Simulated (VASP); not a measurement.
# BaTiO3 (P4/mmm) in VASP: further runs

Runs on BaTiO3. Level: PBE. Tasks: single point.

All numbers are computed with VASP 6.6.1; they aren't measurements. Logs are shortened: lines on timing, memory, paths and dates and some standing lists are left out, and cuts for length are marked.

### 1 The cell of the first run

The typed cell holds 5 atoms: a = 4.022 Å, b = 4.022 Å, c = 4.016 Å, α = 90.00°, β = 90.00°, γ = 90.00°.

### 2 Single point, PBE

Contents of INCAR:

```
ALGO = Normal
EDIFF = 1E-6
ENCUT = 600
GGA = PE
GGA_COMPAT = F
ISIF = 2
ISMEAR = 0
LASPH = T
LCHARG = F
LREAL = F
LWAVE = F
NBANDS = 28
NELM = 120
PREC = Accurate
SIGMA = 0.1
```

Contents of KPOINTS:

```
k-points
0
Gamma
  4 4 4
```

Contents of POSCAR:

```
BaTiO3
1.0
    4.0218114712      0.0000000000      0.0000000000
    0.0000000000      4.0218114712      0.0000000000
    0.0000000000      0.0000000000      4.0161805779
Ba Ti O
1 1 3
Direct
    0.0000000000      0.0000000000      0.0000000000
    0.5000000000      0.5000000000      0.5000000000
    0.5000000000      0.5000000000      0.0000000000
    0.5000000000      0.0000000000      0.5000000000
    0.0000000000      0.5000000000      0.5000000000
```

Potentials or basis: VASP PAW PBE potentials, release 64 (Ba_sv, Ti_sv, O).

Run with:

```sh
cat potpaw_PBE.64/Ba_sv/POTCAR potpaw_PBE.64/Ti_sv/POTCAR potpaw_PBE.64/O/POTCAR > POTCAR
mpirun -np 1 vasp_std > vasp.out
```

OUTCAR:

```text
EDIFF = 1E-6
   ENCUT = 600
   GGA = PE
   ISIF = 2
   ISMEAR = 0
   LASPH = T
   LREAL = F
   NELM = 120
   PREC = Accurate

 ion  position               nearest neighbor table
   1  0.000  0.000  0.000-   4 2.84   5 2.84   4 2.84   5 2.84   5 2.84   5 2.84   4 2.84   4 2.84
                             3 2.84   3 2.84   3 2.84   3 2.84   2 3.48   2 3.48   2 3.48   2 3.48
   2  0.500  0.500  0.500-   3 2.01   3 2.01   5 2.01   4 2.01   4 2.01   5 2.01   1 3.48   1 3.48
                             1 3.48   1 3.48   1 3.48   1 3.48   1 3.48   1 3.48
   3  0.500  0.500  0.000-   2 2.01   2 2.01   1 2.84   1 2.84   1 2.84   1 2.84
   4  0.500  0.000  0.500-   2 2.01   2 2.01   1 2.84   1 2.84   1 2.84   1 2.84
   5  0.000  0.500  0.500-   2 2.01   2 2.01   1 2.84   1 2.84   1 2.84   1 2.84

  LATTYP: Found a simple tetragonal cell.
 ALAT       =     4.0218114712
 C/A-ratio  =     0.9985999112

  Lattice vectors:

 A1 = (   4.0218114712,   0.0000000000,   0.0000000000)
 A2 = (   0.0000000000,   4.0218114712,   0.0000000000)
 A3 = (   0.0000000000,   0.0000000000,   4.0161805779)

Analysis of symmetry for initial positions (statically):
=====================================================================
 Subroutine PRICEL returns:
 Original cell was already a primitive cell.

 Routine SETGRP: Setting up the symmetry group for a
 simple tetragonal supercell.

 Subroutine GETGRP returns: Found 16 space group operations
 (whereof 16 operations were pure point group operations)
 out of a pool of 16 trial point group operations.

The static configuration has the point symmetry D_4h.

Analysis of symmetry for dynamics (positions and initial velocities):
=====================================================================
 Subroutine PRICEL returns:
 Original cell was already a primitive cell.

 Routine SETGRP: Setting up the symmetry group for a
 simple tetragonal supercell.

 Subroutine GETGRP returns: Found 16 space group operations
 (whereof 16 operations were pure point group operations)
 out of a pool of 16 trial point group operations.

The dynamic configuration has the point symmetry D_4h.

 Subroutine INISYM returns: Found 16 space group operations
 (whereof 16 operations are pure point group operations),
 and found     1 'primitive' translations

----------------------------------------------------------------------------------------

                                     Primitive cell

  volume of cell :      64.9616

  direct lattice vectors                    reciprocal lattice vectors
     4.021811471  0.000000000  0.000000000     0.248644176  0.000000000  0.000000000
     0.000000000  4.021811471  0.000000000     0.000000000  0.248644176  0.000000000
     0.000000000  0.000000000  4.016180578     0.000000000  0.000000000  0.248992788

  length of vectors
     4.021811471  4.021811471  4.016180578     0.248644176  0.248644176  0.248992788

  position of ions in fractional coordinates (direct lattice)
     0.000000000  0.000000000  0.000000000
     0.500000000  0.500000000  0.500000000
     0.500000000  0.500000000  0.000000000
     0.500000000  0.000000000  0.500000000
     0.000000000  0.500000000  0.500000000

  ion indices of the primitive-cell ions
   primitive index   ion index
                 1           1
                 2           2
                 3           3
                 4           4
                 5           5

----------------------------------------------------------------------------------------

 KPOINTS: k-points

Automatic generation of k-mesh.
 Grid dimensions read from file:
 generate k-points for:    4    4    4

 Generating k-lattice:

  Cartesian coordinates                     Fractional coordinates (reciprocal lattice)
     0.062161044  0.000000000  0.000000000     0.250000000  0.000000000  0.000000000
     0.000000000  0.062161044  0.000000000     0.000000000  0.250000000  0.000000000
     0.000000000  0.000000000  0.062248197     0.000000000  0.000000000  0.250000000

  Length of vectors
     0.062161044  0.062161044  0.062248197

  Shift w.r.t. Gamma in fractional coordinates (k-lattice)
     0.000000000  0.000000000  0.000000000

 Subroutine IBZKPT returns following result:
 ===========================================

 Found     18 irreducible k-points:

 Following reciprocal coordinates:
            Coordinates               Weight
  0.000000  0.000000  0.000000      1.000000
  0.250000  0.000000  0.000000      4.000000
  0.500000  0.000000  0.000000      2.000000
  0.250000  0.250000  0.000000      4.000000
  0.500000  0.250000  0.000000      4.000000
  0.500000  0.500000  0.000000      1.000000
[... 10 lines left out ...]
  0.500000  0.250000  0.500000      4.000000
  0.500000  0.500000  0.500000      1.000000
   k-points           NKPTS =     18   k-points in BZ     NKDIM =     18   number of bands    NBANDS=     28
   number of dos      NEDOS =    301   number of ions     NIONS =      5
   total plane-waves  NPLWV =  32768
   dimension x,y,z NGX =    32 NGY =   32 NGZ =   32
   dimension x,y,z NGXF=    64 NGYF=   64 NGZF=   64
   ions per type =               1   1   3
   NGX,Y,Z   is equivalent  to a cutoff of  13.23, 13.23, 13.25 a.u.
   NGXF,Y,Z  is equivalent  to a cutoff of  26.46, 26.46, 26.49 a.u.
 SYSTEM =  unknown system
   PREC   = accura    normal or accurate (medium, high low for compatibility)
   ISTART =      0    job   : 0-new  1-cont  2-samecut
   ICHARG =      2    charge: 1-file 2-atom 10-const
   ISPIN  =      1    spin polarized calculation?
   LNONCOLLINEAR =      F non collinear calculations
   LSORBIT =      F    spin-orbit coupling
   LASPH  =      T    aspherical Exc in radial PAW
   ENCUT  =  600.0 eV  44.10 Ry    6.64 a.u.   8.03  8.03  8.02*2*pi/ulx,y,z
   NELM   =    120;   NELMIN=  2; NELMDL= -5     # of ELM steps
   EDIFF  = 0.1E-05   stopping-criterion for ELM
   LREAL  =      F    real-space projection
   EDIFFG = 0.1E-04   stopping-criterion for IOM
   NSW    =      0    number of steps for IOM
   IBRION =     -1    ionic relax: 0-MD 1-quasi-New 2-CG
   NFREE  =      0    steps in history (QN), initial steepest desc. (CG)
   ISIF   =      2    stress and relaxation
   ISYM   =      2    0-nonsym 1-usesym 2-fastsym
   POTIM  = 0.5000    time-step for ionic-motion
   TEBEG  =    0.0;   TEEND  =   0.0 temperature during run
   PSTRESS=    0.0 pullay stress
   NELECT =      40.0000    total number of electrons
   NUPDOWN=      -1.0000    fix difference up-down
   EMIN   =  10.00;   EMAX   =-10.00  energy-range for DOS
   EFERMI =   0.00;   METHOD = LEGACY
   ISMEAR =     0;   SIGMA  =   0.10  broadening in eV -4-tet -1-fermi 0-gaus
   EFERMI_NEDOS =   21; number of points for ismear=-14 and -15
   IALGO  =     38    algorithm
   IMIX   =      4    mixing-type and parameters
     AMIX     =   0.40;   BMIX     =  1.00
     AMIX_MAG =   1.60;   BMIX_MAG =  1.00
  volume/ion in A,a.u.               =      12.99        87.68
  Fermi-wavevector in a.u.,A,eV,Ry     =   1.392759  2.631933 26.392273  1.939777
  Thomas-Fermi vector in A             =   2.516471
   LORBIT       =      0    0 simple, 1 ext, 2 COOP (PROOUT), +10 PAW based schemes
   GGA     = PE    functional components
   LHFCALC =     F    Hartree Fock is set to
   AEXX    =    0.0000 exact exchange contribution
   IVDW    =     0    specifies the selected vdW correction
   LEPSILON=     F    determine dielectric tensor
   LRPA    =     F    only Hartree local field effects (RPA)
 non-spin polarized calculation
 Gauss-broadening in eV      SIGMA  =   0.10
  energy-cutoff  :      600.00
  volume of cell :       64.96
 maximum number of plane-waves:      2178
   NGX = 17   NGY = 17   NGZ = 17

 number of electron      40.0000006 magnetization

 Free energy of the ion-electron system (eV)
  ---------------------------------------------------
  ext. energy  EPLUGINS =         0.00000000
  ---------------------------------------------------
  free energy    TOTEN  =       -39.97173522 eV

  energy without entropy =      -39.97173522  energy(sigma->0) =      -39.97173522

 E-fermi :   4.1926     XC(G=0): -11.1913

 val. band max:        3.7379085530   @ k =   0.5000   0.5000   0.5000
 cond. band min:       5.4363396539   @ k =   0.0000   0.0000   0.0000
 fundamental gap:      1.6984311009
 Fermi energy:         4.1925957621

 k-point     1 :       0.0000    0.0000    0.0000
  band No.  band energies     occupation
      1     -52.9804      2.00000
      2     -29.1838      2.00000
      3     -29.1834      2.00000
      4     -29.1834      2.00000
      5     -21.1091      2.00000
      6     -13.1271      2.00000
[... 20 lines left out ...]
     27       8.7782      0.00000
     28      10.9773      0.00000

 k-point     2 :       0.2500    0.0000    0.0000
  band No.  band energies     occupation
      1     -52.9800      2.00000
      2     -29.2077      2.00000
      3     -29.1829      2.00000
      4     -29.1825      2.00000
      5     -21.0544      2.00000
      6     -13.1906      2.00000
[... 20 lines left out ...]
     27       9.8727      0.00000
     28      12.0440      0.00000

 k-point     3 :       0.5000    0.0000    0.0000
  band No.  band energies     occupation
      1     -52.9795      2.00000
      2     -29.2317      2.00000
      3     -29.1820      2.00000
      4     -29.1816      2.00000
      5     -20.9982      2.00000
      6     -13.3334      2.00000
[... 20 lines left out ...]
     27      11.2595      0.00000
     28      11.8814      0.00000

 k-point     4 :       0.2500    0.2500    0.0000
  band No.  band energies     occupation
      1     -52.9795      2.00000
      2     -29.2068      2.00000
      3     -29.2061      2.00000
      4     -29.1820      2.00000
      5     -21.0089      2.00000
      6     -13.0873      2.00000
[... 392 lines left out ...]
     27      11.9386      0.00000
     28      11.9890      0.00000

 k-point    17 :       0.5000    0.2500    0.5000
  band No.  band energies     occupation
      1     -52.9781      2.00000
      2     -29.2288      2.00000
      3     -29.2275      2.00000
      4     -29.2032      2.00000
      5     -20.8942      2.00000
      6     -12.5031      2.00000
[... 20 lines left out ...]
     27      11.7067      0.00000
     28      11.7165      0.00000

 k-point    18 :       0.5000    0.5000    0.5000
  band No.  band energies     occupation
      1     -52.9777      2.00000
      2     -29.2277      2.00000
      3     -29.2264      2.00000
      4     -29.2264      2.00000
      5     -20.8628      2.00000
      6     -12.2328      2.00000
[... 20 lines left out ...]
     27      11.2394      0.00000
     28      11.2613      0.00000

------------------------ aborting loop because EDIFF is reached ----------------------------------------

  FORCE on cell =-STRESS in cart. coord.  units (eV):
  Direction    XX          YY          ZZ          XY          YZ          ZX
  --------------------------------------------------------------------------------------
  -------------------------------------------------------------------------------------
  Total        0.5734558      0.5734558      0.6790305      0.0000000      0.0000000      0.0000000
  in kB       14.1434022     14.1434022     16.7472390      0.0000000      0.0000000      0.0000000
  external PRESSURE =      15.0113478 kB  Pullay stress =       0.0000000 kB

 VOLUME and BASIS-vectors are now :
 -----------------------------------------------------------------------------
  energy-cutoff  :      600.00
  volume of cell :       64.96
      direct lattice vectors                 reciprocal lattice vectors
     4.021811471  0.000000000  0.000000000     0.248644176  0.000000000  0.000000000
     0.000000000  4.021811471  0.000000000     0.000000000  0.248644176  0.000000000
     0.000000000  0.000000000  4.016180578     0.000000000  0.000000000  0.248992788

 POSITION                                       TOTAL-FORCE (eV/Angst)
 -----------------------------------------------------------------------------------
      0.00000      0.00000      0.00000         0.000000      0.000000      0.000000
      2.01091      2.01091      2.00809         0.000000      0.000000      0.000000
      2.01091      2.01091      0.00000         0.000000      0.000000      0.000000
      2.01091      0.00000      2.00809         0.000000      0.000000      0.000000
      0.00000      2.01091      2.00809         0.000000      0.000000      0.000000
 -----------------------------------------------------------------------------------
    total drift:                                0.000000     -0.000000     -0.000000

  FREE ENERGIE OF THE ION-ELECTRON SYSTEM (eV)
  ---------------------------------------------------
  free  energy   TOTEN  =       -39.9717352162 eV

  energy  without entropy=      -39.9717352162  energy(sigma->0) =      -39.97173522
```

Wall time 38 s (1 thread of Intel Xeon 8481C, shared host); peak memory 0.2 GiB.

What came out:

```yaml
Free_energy: -39.9717 eV
Pressure: 1.5 GPa
Band_gap_on_the_k_mesh: 1.70 eV (least direct gap 1.86 eV)
```

Caveat: spin-orbit coupling is left out, which moves the levels of the heavy elements.

[end of part 1 of 2]
